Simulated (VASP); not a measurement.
# WS2 in VASP: single point with r2SCAN

Aim: the single point of WS2 with r2SCAN.

Everything below comes from runs of VASP 6.6.1. Logs are shortened: lines on timing, memory, paths and dates and some standing lists are left out, and cuts for length are marked.

### Step 1. The cell of the first run

The cell holds a sheet with vacuum, 3 atoms: a = 3.181 Å, b = 3.181 Å, c = 30.080 Å, α = 90.00°, β = 90.00°, γ = 120.00°.

### Step 2. Single point, r2SCAN

Input file POSCAR:

```
WS2
1.0
    3.1813696419      0.0000000000      0.0000000000
   -1.5906848209      2.7551469287      0.0000000000
    0.0000000000      0.0000000000     30.0800000023
S W
2 1
Direct
    0.6666666667      0.3333333333      0.2330678947
    0.6666666667      0.3333333333      0.3367459350
    0.3333333333      0.6666666667      0.2849069149
```

Input file INCAR.step1:

```
SYSTEM = WS2
PREC = Accurate
ENCUT = 440
ISMEAR = 0
SIGMA = 0.03
LREAL = .False.
LASPH = .True.
NELM = 120
LDIPOL = .True.
IDIPOL = 3
DIPOL = 0.5 0.5 0.285
NBANDS = 20
GGA = PE
ALGO = Normal
EDIFF = 1E-5
LWAVE = .True.
LCHARG = .False.
GGA_COMPAT = .False.
NELMDL = -8
```

Input file INCAR.step2:

```
SYSTEM = WS2
PREC = Accurate
ENCUT = 440
EDIFF = 1E-6
ISMEAR = 0
SIGMA = 0.03
LREAL = .False.
LASPH = .True.
NELM = 120
ALGO = Normal
ISIF = 2
LWAVE = .False.
LCHARG = .False.
LDIPOL = .True.
IDIPOL = 3
DIPOL = 0.5 0.5 0.285
METAGGA = R2SCAN
LMIXTAU = .True.
NBANDS = 20
ISTART = 1
GGA_COMPAT = .False.
```

Input file KPOINTS:

```
Automatic mesh
0
Gamma
  12 12 1
  0 0 0
```

Potentials or basis: VASP PAW PBE potentials, release 64 (S, W_sv).

The run is started by

```
$ cat potpaw_PBE.64/S/POTCAR potpaw_PBE.64/W_sv/POTCAR > POTCAR
$ cp INCAR.step1 INCAR
$ mpirun -np 1 vasp_std > vasp.out
$ cp INCAR.step2 INCAR
$ mpirun -np 1 vasp_std > vasp.out
```

OUTCAR:

```text
SYSTEM = WS2
   PREC = Accurate
   ENCUT = 440
   EDIFF = 1E-6
   ISMEAR = 0
   LREAL = .False.
   LASPH = .True.
   NELM = 120
   ISIF = 2
   METAGGA = R2SCAN
   ISTART = 1

 ion  position               nearest neighbor table
   1  0.667  0.333  0.233-   3 2.41   3 2.41   3 2.41
   2  0.667  0.333  0.337-   3 2.41   3 2.41   3 2.41
   3  0.333  0.667  0.285-   2 2.41   2 2.41   2 2.41   1 2.41   1 2.41   1 2.41

  LATTYP: Found a hexagonal cell.
 ALAT       =     3.1813696419
 C/A-ratio  =     9.4550471615

  Lattice vectors:

 A1 = (   3.1813696419,   0.0000000000,   0.0000000000)
 A2 = (  -1.5906848209,   2.7551469287,   0.0000000000)
 A3 = (   0.0000000000,   0.0000000000,  30.0800000023)

Analysis of symmetry for initial positions (statically):
=====================================================================
 Subroutine PRICEL returns:
 Original cell was already a primitive cell.

 Routine SETGRP: Setting up the symmetry group for a
 hexagonal supercell.

 Subroutine GETGRP returns: Found 12 space group operations
 (whereof  6 operations were pure point group operations)
 out of a pool of 24 trial point group operations.

The static configuration has the point symmetry C_3v.
 The point group associated with its full space group is D_3h.

Analysis of symmetry for dynamics (positions and initial velocities):
=====================================================================
 Subroutine PRICEL returns:
 Original cell was already a primitive cell.

 Routine SETGRP: Setting up the symmetry group for a
 hexagonal supercell.

 Subroutine GETGRP returns: Found 12 space group operations
 (whereof  6 operations were pure point group operations)
 out of a pool of 24 trial point group operations.

The dynamic configuration has the point symmetry C_3v.
 The point group associated with its full space group is D_3h.

 Subroutine INISYM returns: Found 12 space group operations
 (whereof  6 operations are pure point group operations),
 and found     1 'primitive' translations

----------------------------------------------------------------------------------------

                                     Primitive cell

  volume of cell :     263.6554

  direct lattice vectors                    reciprocal lattice vectors
     3.181369642  0.000000000  0.000000000     0.314330025  0.181478525  0.000000000
    -1.590684821  2.755146929  0.000000000     0.000000000  0.362957049  0.000000000
     0.000000000  0.000000000 30.080000002     0.000000000  0.000000000  0.033244681

  length of vectors
     3.181369642  3.181369642 30.080000002     0.362957049  0.362957049  0.033244681

  position of ions in fractional coordinates (direct lattice)
     0.666666667  0.333333333  0.233067895
     0.666666667  0.333333333  0.336745935
     0.333333333  0.666666667  0.284906915

  ion indices of the primitive-cell ions
   primitive index   ion index
                 1           1
                 2           2
                 3           3

----------------------------------------------------------------------------------------

 KPOINTS: Automatic mesh

Automatic generation of k-mesh.
 Grid dimensions read from file:
 generate k-points for:   12   12    1

 Generating k-lattice:

  Cartesian coordinates                     Fractional coordinates (reciprocal lattice)
     0.026194169  0.015123210  0.000000000     0.083333333 -0.000000000  0.000000000
     0.000000000  0.030246421  0.000000000     0.000000000  0.083333333  0.000000000
     0.000000000  0.000000000  0.033244681     0.000000000  0.000000000  1.000000000

  Length of vectors
     0.030246421  0.030246421  0.033244681

  Shift w.r.t. Gamma in fractional coordinates (k-lattice)
     0.000000000  0.000000000  0.000000000

 Subroutine IBZKPT returns following result:
 ===========================================

 Found     19 irreducible k-points:

 Following reciprocal coordinates:
            Coordinates               Weight
  0.000000  0.000000  0.000000      1.000000
  0.083333 -0.000000  0.000000      6.000000
  0.166667 -0.000000  0.000000      6.000000
  0.250000 -0.000000  0.000000      6.000000
  0.333333 -0.000000  0.000000      6.000000
  0.416667 -0.000000  0.000000      6.000000
[... 11 lines left out ...]
  0.333333  0.250000  0.000000     12.000000
  0.333333  0.333333  0.000000      2.000000
   k-points           NKPTS =     19   k-points in BZ     NKDIM =     19   number of bands    NBANDS=     20
   number of dos      NEDOS =    301   number of ions     NIONS =      3
   total plane-waves  NPLWV = 120960
   dimension x,y,z NGX =    24 NGY =   24 NGZ =  210
   dimension x,y,z NGXF=    48 NGYF=   48 NGZF=  420
   ions per type =               2   1
   NGX,Y,Z   is equivalent  to a cutoff of  12.54, 12.54, 11.61 a.u.
   NGXF,Y,Z  is equivalent  to a cutoff of  25.08, 25.08, 23.21 a.u.
 SYSTEM =  WS2
   PREC   = accura    normal or accurate (medium, high low for compatibility)
   ISTART =      1    job   : 0-new  1-cont  2-samecut
   ICHARG =      0    charge: 1-file 2-atom 10-const
   ISPIN  =      1    spin polarized calculation?
   LNONCOLLINEAR =      F non collinear calculations
   LSORBIT =      F    spin-orbit coupling
   LASPH  =      T    aspherical Exc in radial PAW
   ENCUT  =  440.0 eV  32.34 Ry    5.69 a.u.   5.44  5.44 51.45*2*pi/ulx,y,z
   NELM   =    120;   NELMIN=  2; NELMDL=  0     # of ELM steps
   EDIFF  = 0.1E-05   stopping-criterion for ELM
   LREAL  =      F    real-space projection
   EDIFFG = 0.1E-04   stopping-criterion for IOM
   NSW    =      0    number of steps for IOM
   IBRION =     -1    ionic relax: 0-MD 1-quasi-New 2-CG
   NFREE  =      0    steps in history (QN), initial steepest desc. (CG)
   ISIF   =      2    stress and relaxation
   ISYM   =      2    0-nonsym 1-usesym 2-fastsym
   POTIM  = 0.5000    time-step for ionic-motion
   TEBEG  =    0.0;   TEEND  =   0.0 temperature during run
   PSTRESS=    0.0 pullay stress
   NELECT =      26.0000    total number of electrons
   NUPDOWN=      -1.0000    fix difference up-down
   EMIN   =  10.00;   EMAX   =-10.00  energy-range for DOS
   EFERMI =   0.00;   METHOD = LEGACY
   ISMEAR =     0;   SIGMA  =   0.03  broadening in eV -4-tet -1-fermi 0-gaus
   EFERMI_NEDOS =   21; number of points for ismear=-14 and -15
   IALGO  =     38    algorithm
   IMIX   =      4    mixing-type and parameters
     AMIX     =   0.40;   BMIX     =  1.00
     AMIX_MAG =   1.60;   BMIX_MAG =  1.00
  volume/ion in A,a.u.               =      87.89       593.08
  Fermi-wavevector in a.u.,A,eV,Ry     =   0.756346  1.429286  7.783334  0.572059
  Thomas-Fermi vector in A             =   1.854446
   LORBIT       =      0    0 simple, 1 ext, 2 COOP (PROOUT), +10 PAW based schemes
   METAGGA = R2SCAN    functional components
   LHFCALC =     F    Hartree Fock is set to
   AEXX    =    0.0000 exact exchange contribution
   IVDW    =     0    specifies the selected vdW correction
   LEPSILON=     F    determine dielectric tensor
   LRPA    =     F    only Hartree local field effects (RPA)
 non-spin polarized calculation
 Gauss-broadening in eV      SIGMA  =   0.03
  energy-cutoff  :      440.00
  volume of cell :      263.66
 maximum number of plane-waves:      5633
 NGX is ok and might be reduce to    24

 number of electron      26.0000000 magnetization

 dipolmoment           0.000000      0.000000      0.000007 electrons x Angstroem

 Free energy of the ion-electron system (eV)
  ---------------------------------------------------
  ext. energy  EPLUGINS =         0.00000000
  ---------------------------------------------------
  free energy    TOTEN  =       -70.04002341 eV

  energy without entropy =      -70.04002341  energy(sigma->0) =      -70.04002341

 E-fermi :  -3.1894     XC(G=0):  -2.6015

 val. band max:       -3.3490436456   @ k =   0.0000   0.0000   0.0000
 cond. band min:      -1.4387612230   @ k =   0.3333   0.3333   0.0000
 fundamental gap:      1.9102824227
 Fermi energy:        -3.1893962897

 k-point     1 :       0.0000    0.0000    0.0000
  band No.  band energies     occupation
      1     -79.3197      2.00000
      2     -42.9066      2.00000
      3     -42.7531      2.00000
      4     -42.7531      2.00000
      5     -18.8459      2.00000
      6     -17.1077      2.00000
[... 12 lines left out ...]
     19       2.5310      0.00000
     20       2.5886      0.00000

 k-point     2 :       0.0833   -0.0000    0.0000
  band No.  band energies     occupation
      1     -79.3184      2.00000
      2     -42.9021      2.00000
      3     -42.7776      2.00000
      4     -42.7588      2.00000
      5     -18.7268      2.00000
      6     -17.0654      2.00000
[... 12 lines left out ...]
     19       2.6687      0.00000
     20       2.7953      0.00000

 k-point     3 :       0.1667   -0.0000    0.0000
  band No.  band energies     occupation
      1     -79.3149      2.00000
      2     -42.8898      2.00000
      3     -42.8442      2.00000
      4     -42.7743      2.00000
      5     -18.3877      2.00000
      6     -16.9456      2.00000
[... 12 lines left out ...]
     19       3.0751      0.00000
     20       3.2501      0.00000

 k-point     4 :       0.2500   -0.0000    0.0000
  band No.  band energies     occupation
      1     -79.3101      2.00000
      2     -42.9339      2.00000
      3     -42.8728      2.00000
      4     -42.7953      2.00000
      5     -17.8849      2.00000
      6     -16.7701      2.00000
[... 314 lines left out ...]
 k-point    18 :       0.3333    0.2500    0.0000
  band No.  band energies     occupation
      1     -79.2987      2.00000
      2     -43.0480      2.00000
      3     -42.9409      2.00000
      4     -42.8327      2.00000
      5     -16.4188      2.00000
      6     -16.2412      2.00000
[... 12 lines left out ...]
     19       4.8284      0.00000
     20       6.4012      0.00000

 k-point    19 :       0.3333    0.3333    0.0000
  band No.  band energies     occupation
      1     -79.2981      2.00000
      2     -43.0198      2.00000
      3     -42.9841      2.00000
      4     -42.8304      2.00000
      5     -16.3238      2.00000
      6     -16.1997      2.00000
[... 12 lines left out ...]
     19       4.0977      0.00000
     20       6.6142      0.00000

------------------------ aborting loop because EDIFF is reached ----------------------------------------

 vacuum level on the upper side and lower side of the slab       (xc-potential included)        -0.002        -0.003

  FORCE on cell =-STRESS in cart. coord.  units (eV):
  Direction    XX          YY          ZZ          XY          YZ          ZX
  --------------------------------------------------------------------------------------
  -------------------------------------------------------------------------------------
  Total        0.0531447      0.0531447      0.0119742      0.0000000      0.0000000     -0.0000000
  in kB        0.3229487      0.3229487      0.0727646      0.0000000      0.0000000     -0.0000000
  external PRESSURE =       0.2395540 kB  Pullay stress =       0.0000000 kB

 VOLUME and BASIS-vectors are now :
 -----------------------------------------------------------------------------
  energy-cutoff  :      440.00
  volume of cell :      263.66
      direct lattice vectors                 reciprocal lattice vectors
     3.181369642  0.000000000  0.000000000     0.314330025  0.181478525  0.000000000
    -1.590684821  2.755146929  0.000000000     0.000000000  0.362957049  0.000000000
     0.000000000  0.000000000 30.080000002     0.000000000  0.000000000  0.033244681

 POSITION                                       TOTAL-FORCE (eV/Angst)
 -----------------------------------------------------------------------------------
      1.59068      0.91838      7.01068         0.000000      0.000000     -0.014797
      1.59068      0.91838     10.12932         0.000000      0.000000      0.014797
     -0.00000      1.83676      8.57000        -0.000000     -0.000000      0.000000
 -----------------------------------------------------------------------------------
    total drift:                               -0.000002     -0.000000      0.000037

  FREE ENERGIE OF THE ION-ELECTRON SYSTEM (eV)
  ---------------------------------------------------
  free  energy   TOTEN  =       -70.0400234099 eV

  energy  without entropy=      -70.0400234099  energy(sigma->0) =      -70.04002341

 vacuum level on the upper side and lower side of the slab         2.538         2.537
```

Run time: 7.2 min. Hardware: 1 thread of Intel Xeon (Emerald Rapids), shared host; peak memory 0.42 GiB.

What came out:

```
Free energy            : -70.0400 eV
Largest force          : 0.015 eV/Å
Band gap on the k mesh : 1.91 eV (least direct gap 1.93 eV)
```

Forces on the atoms (eV/Å):
```
S    0.000  0.000 -0.015
S    0.000  0.000  0.015
W    0.000  0.000  0.000
```

Caveat: the PAW data sets were made with another functional, which shifts forces and pressure a little; spin-orbit coupling is left out, which moves the levels of the heavy elements.
